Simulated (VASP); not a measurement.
# Al2O3: single point with BLYP

The system is Al2O3.

```
Al O
1.0
     1.50084    0.86651    5.76671
    -1.50084    0.86651    5.76671
     0.00000   -1.73302    5.76671
Al O
2 3
Direct
  0.80706 0.80706 0.80706
  0.30674 0.30674 0.30674
  0.97183 0.97183 0.97183
  0.41788 0.41788 0.41788
  0.19349 0.19349 0.19349
```

```json
{"Program": "VASP 6.6.1", "Task": "single point", "Functional": "BLYP", "Potentials or basis": "VASP PAW PBE potentials, release 64 (Al, O)", "Cutoff": "600 eV", "k mesh": "8 × 8 × 8", "Occupations": "gaussian, width 0.01 eV", "Spin": "no spin polarisation"}
```

* Pressure: 11.6 GPa
* Largest force: 0.061 eV/Å
* Band gap on the k mesh: 4.58 eV

Forces in eV/Å, atoms in the order of the input:
```
Al   0.000  0.000 -0.029
Al   0.000  0.000 -0.002
O    0.000  0.000  0.006
O    0.000  0.000 -0.037
O    0.000  0.000  0.061
```

Stress tensor (GPa, compression positive):
```
11.91  0.00  0.00
 0.00 11.91  0.00
 0.00  0.00 11.08
```

Levels at points of the mesh, in eV from the valence-band top:
```
           k point  band 10  band 11  band 12  band 13  band 14  band 15
(0.00, 0.00, 0.00)    -1.00    -1.00     0.00     4.58     7.92     8.08
(0.50, 0.00, 0.00)    -2.29    -1.12    -0.88     7.21     8.34     9.84
(0.50, 0.50, 0.00)    -2.31    -1.39    -1.18     7.03     8.49     9.39
(0.50, 0.50, 0.50)    -1.75    -1.06    -1.06     6.03     6.67     7.94
```

Run time: 6.8 min on 1 thread of Intel Xeon 8259CL, with other jobs on the host, peak memory 0.32 GiB.

Caveat: the cell stands under pressure; the PAW data sets were made with another functional, which shifts forces and pressure a little. A k mesh can miss the band edges.
